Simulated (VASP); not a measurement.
# Te (Im-3m) in VASP: further runs, part 2 of 2

VASP 6.6.1.

**3. Relaxation of cell and atoms, LDA**

This run uses another cell than the first one, of 29.00 Å³/atom.

INCAR reads:

```
PREC     = Accurate       # precision mode
ENCUT    = 600            # plane-wave cutoff, eV
EDIFF    = 1E-6           # SCF threshold, eV
ISMEAR   = -1             # smearing method
SIGMA    = 0.1            # smearing width, eV
LREAL    = False          # projectors in reciprocal space
LASPH    = True           # aspherical terms in the spheres
NELM     = 60             # most SCF steps
ALGO     = Normal         # electronic algorithm
ISIF     = 3              # what is computed and relaxed
LWAVE    = False          # write WAVECAR
LCHARG   = False          # write CHGCAR
IBRION   = 2              # ionic algorithm
NSW      = 60             # ionic steps
EDIFFG   = -0.005         # ionic threshold
```

KPOINTS reads:

```
regular mesh
0
Gamma
  15 15 15
```

POSCAR reads:

```
Te
1.0
   -1.9354383203      1.9354383203      1.9354383203
    1.9354383203     -1.9354383203      1.9354383203
    1.9354383203      1.9354383203     -1.9354383203
Te
1
Direct
    0.0000000000      0.0000000000      0.0000000000
```

Potentials or basis: VASP PAW LDA potentials, release 64 (Te).

Run with:

```bash
> cat potpaw_LDA.64/Te/POTCAR > POTCAR
> mpirun -np 1 vasp_std > vasp.out
```

OUTCAR:

```text
PREC = Accurate
   ENCUT = 600
   EDIFF = 1E-6
   ISMEAR = -1
   LREAL = False
   LASPH = True
   NELM = 60
   ISIF = 3
   IBRION = 2
   NSW = 60
   EDIFFG = -0.005

 ion  position               nearest neighbor table
   1  0.000  0.000  0.000-

  LATTYP: Found a body centered cubic cell.
 ALAT       =     3.8708766406

  Lattice vectors:

 A1 = (  -1.9354383203,   1.9354383203,   1.9354383203)
 A2 = (   1.9354383203,  -1.9354383203,   1.9354383203)
 A3 = (   1.9354383203,   1.9354383203,  -1.9354383203)

Analysis of symmetry for initial positions (statically):
=====================================================================
 Subroutine PRICEL returns:
 Original cell was already a primitive cell.

 Routine SETGRP: Setting up the symmetry group for a
 body centered cubic supercell.

 Subroutine GETGRP returns: Found 48 space group operations
 (whereof 48 operations were pure point group operations)
 out of a pool of 48 trial point group operations.

The static configuration has the point symmetry O_h .

Analysis of symmetry for dynamics (positions and initial velocities):
=====================================================================
 Subroutine PRICEL returns:
 Original cell was already a primitive cell.

 Routine SETGRP: Setting up the symmetry group for a
 body centered cubic supercell.

 Subroutine GETGRP returns: Found 48 space group operations
 (whereof 48 operations were pure point group operations)
 out of a pool of 48 trial point group operations.

The dynamic configuration has the point symmetry O_h .

 Subroutine INISYM returns: Found 48 space group operations
 (whereof 48 operations are pure point group operations),
 and found     1 'primitive' translations

----------------------------------------------------------------------------------------

                                     Primitive cell

  volume of cell :      29.0000

  direct lattice vectors                    reciprocal lattice vectors
    -1.935438320  1.935438320  1.935438320     0.000000000  0.258339413  0.258339413
     1.935438320 -1.935438320  1.935438320     0.258339413  0.000000000  0.258339413
     1.935438320  1.935438320 -1.935438320     0.258339413  0.258339413  0.000000000

  length of vectors
     3.352277506  3.352277506  3.352277506     0.365347102  0.365347102  0.365347102

  position of ions in fractional coordinates (direct lattice)
     0.000000000  0.000000000  0.000000000

  ion indices of the primitive-cell ions
   primitive index   ion index
                 1           1

----------------------------------------------------------------------------------------

 KPOINTS: regular mesh

Automatic generation of k-mesh.
 Grid dimensions read from file:
 generate k-points for:   15   15   15

 Generating k-lattice:

  Cartesian coordinates                     Fractional coordinates (reciprocal lattice)
     0.000000000  0.017222628  0.017222628     0.066666667  0.000000000  0.000000000
[... 42 lines left out ...]
   number of dos      NEDOS =    301   number of ions     NIONS =      1
   total plane-waves  NPLWV =  21952
   dimension x,y,z NGX =    28 NGY =   28 NGZ =   28
   dimension x,y,z NGXF=    56 NGYF=   56 NGZF=   56
   ions per type =               1
   NGX,Y,Z   is equivalent  to a cutoff of  13.89, 13.89, 13.89 a.u.
   NGXF,Y,Z  is equivalent  to a cutoff of  27.77, 27.77, 27.77 a.u.
 SYSTEM =  unknown system
   PREC   = accura    normal or accurate (medium, high low for compatibility)
   ISTART =      0    job   : 0-new  1-cont  2-samecut
   ICHARG =      2    charge: 1-file 2-atom 10-const
   ISPIN  =      1    spin polarized calculation?
   LNONCOLLINEAR =      F non collinear calculations
   LSORBIT =      F    spin-orbit coupling
   LASPH  =      T    aspherical Exc in radial PAW
   ENCUT  =  600.0 eV  44.10 Ry    6.64 a.u.   6.70  6.70  6.70*2*pi/ulx,y,z
   NELM   =     60;   NELMIN=  2; NELMDL= -5     # of ELM steps
   EDIFF  = 0.1E-05   stopping-criterion for ELM
   LREAL  =      F    real-space projection
   EDIFFG = -.5E-02   stopping-criterion for IOM
   NSW    =     60    number of steps for IOM
   IBRION =      2    ionic relax: 0-MD 1-quasi-New 2-CG
   NFREE  =      1    steps in history (QN), initial steepest desc. (CG)
   ISIF   =      3    stress and relaxation
   ISYM   =      2    0-nonsym 1-usesym 2-fastsym
   POTIM  = 0.5000    time-step for ionic-motion
   TEBEG  =    0.0;   TEEND  =   0.0 temperature during run
   PSTRESS=    0.0 pullay stress
   NELECT =       6.0000    total number of electrons
   NUPDOWN=      -1.0000    fix difference up-down
   EMIN   =  10.00;   EMAX   =-10.00  energy-range for DOS
   EFERMI =   0.00;   METHOD = LEGACY
   ISMEAR =    -1;   SIGMA  =   0.10  broadening in eV -4-tet -1-fermi 0-gaus
   EFERMI_NEDOS =   21; number of points for ismear=-14 and -15
   IALGO  =     38    algorithm
   IMIX   =      4    mixing-type and parameters
     AMIX     =   0.40;   BMIX     =  1.00
     AMIX_MAG =   1.60;   BMIX_MAG =  1.00
  volume/ion in A,a.u.               =      29.00       195.70
  Fermi-wavevector in a.u.,A,eV,Ry     =   0.968261  1.829749 12.755870  0.937530
  Thomas-Fermi vector in A             =   2.098216
   LORBIT       =      0    0 simple, 1 ext, 2 COOP (PROOUT), +10 PAW based schemes
   GGA     = CA    functional components
   LHFCALC =     F    Hartree Fock is set to
   AEXX    =    0.0000 exact exchange contribution
   IVDW    =     0    specifies the selected vdW correction
   LEPSILON=     F    determine dielectric tensor
   LRPA    =     F    only Hartree local field effects (RPA)
 conjugate gradient relaxation of ions
 non-spin polarized calculation
  energy-cutoff  :      600.00
  volume of cell :       29.00
 maximum number of plane-waves:       980
   NGX = 13   NGY = 13   NGZ = 13

--------------------------------------- Ionic step        1  -------------------------------------------

 number of electron       5.9999999 magnetization

 Free energy of the ion-electron system (eV)
  ---------------------------------------------------
  ext. energy  EPLUGINS =         0.00000000
  ---------------------------------------------------
  free energy    TOTEN  =        -3.55044744 eV

  energy without entropy =       -3.51773204  energy(sigma->0) =       -3.53408974

------------------------ aborting loop because EDIFF is reached ----------------------------------------

  FORCE on cell =-STRESS in cart. coord.  units (eV):
  Direction    XX          YY          ZZ          XY          YZ          ZX
  --------------------------------------------------------------------------------------
  -------------------------------------------------------------------------------------
  Total       -0.8310585     -0.8310585     -0.8310585      0.0000000     -0.0000000      0.0000000
  in kB      -45.9138981    -45.9138981    -45.9138981      0.0000000     -0.0000000      0.0000000
  external PRESSURE =     -45.9138981 kB  Pullay stress =       0.0000000 kB
[... 57 lines left out ...]
--------------------------------------- Ionic step        3  -------------------------------------------

 number of electron       6.0000000 magnetization

 Free energy of the ion-electron system (eV)
  ---------------------------------------------------
  ext. energy  EPLUGINS =         0.00000000
  ---------------------------------------------------
  free energy    TOTEN  =        -3.58620706 eV

  energy without entropy =       -3.55555769  energy(sigma->0) =       -3.57088238

 E-fermi :   8.6726     XC(G=0): -10.5115

 val. band max:        8.6678573845   @ k =  -0.1333   0.2000   0.0667
 cond. band min:       8.6877485559   @ k =  -0.4000   0.4000   0.0667
 fundamental gap:      0.0198911715
 Fermi energy:         8.6726163644

 k-point     1 :       0.0000    0.0000    0.0000
  band No.  band energies     occupation
      1      -5.7586      2.00000
      2      11.9307      0.00000
      3      11.9307      0.00000
      4      11.9307      0.00000
      5      18.6156      0.00000
      6      18.6156      0.00000
      7      19.2183      0.00000
[... 221 lines left out ...]
 k-point    24 :       0.4000    0.2000   -0.0000
  band No.  band energies     occupation
      1      -2.0379      2.00000
      2       2.9116      2.00000
      3       6.0923      2.00000
      4       9.7536      0.00004
      5      15.6860      0.00000
      6      18.2515      0.00000
      7      20.6082      0.00000

 [... further k-points ...]

------------------------ aborting loop because EDIFF is reached ----------------------------------------

  FORCE on cell =-STRESS in cart. coord.  units (eV):
  Direction    XX          YY          ZZ          XY          YZ          ZX
  --------------------------------------------------------------------------------------
  -------------------------------------------------------------------------------------
  Total       -0.0021955     -0.0021955     -0.0021955      0.0000000     -0.0000000     -0.0000000
  in kB       -0.1317803     -0.1317803     -0.1317803      0.0000000     -0.0000000     -0.0000000
  external PRESSURE =      -0.1317803 kB  Pullay stress =       0.0000000 kB
[... 16 lines left out ...]
  FREE ENERGIE OF THE ION-ELECTRON SYSTEM (eV)
  ---------------------------------------------------
  free  energy   TOTEN  =        -3.5862070646 eV

  energy  without entropy=       -3.5555576944  energy(sigma->0) =       -3.57088238

 reached required accuracy - stopping structural energy minimisation
```

Run time: 1.7 min. Hardware: 1 thread of AMD EPYC 7R43 (Zen 3), shared host; peak memory 0.14 GiB.

Results:

```yaml
Free_energy: -3.5862 eV
Relaxed_volume: 26.69 Å³/atom
Relaxed_cell: a = 3.261 Å, b = 3.261 Å, c = 3.261 Å, α = 109.47°, β = 109.47°, γ = 109.47°
Space_group_after_relaxing_to_0.1_Å: Im-3m (No. 229)
Energy_gained_by_relaxing: 35.8 meV/atom
Ionic_steps: 3
Pressure_after_relaxing: 0.0 GPa
Band_gap_on_the_k_mesh: zero (bands 3 and 4 overlap by 6.40 eV)
```

The path:
```tsv
step	energy change (eV)	largest force (eV/Å)	pressure (GPa)	volume (Å³)
1	0.0000	0.0000	-4.59	29.00
2	-0.0266	0.0000	2.93	25.65
3	-0.0358	0.0000	-0.01	26.69
```

Final structure:
```
CELL_PARAMETERS angstrom
-1.88270 1.88270 1.88270
1.88270 -1.88270 1.88270
1.88270 1.88270 -1.88270
ATOMIC_POSITIONS crystal
Te 0.00000 0.00000 0.00000
```

Levels at points of the mesh, in eV from the Fermi level:
```
           k point  band 1  band 2  band 3  band 4  band 5  band 6  band 7
(0.00, 0.00, 0.00)  -14.43    3.26    3.26    3.26    9.94    9.94   10.55
```

Caveat: spin-orbit coupling is left out, which moves the levels of the heavy elements.
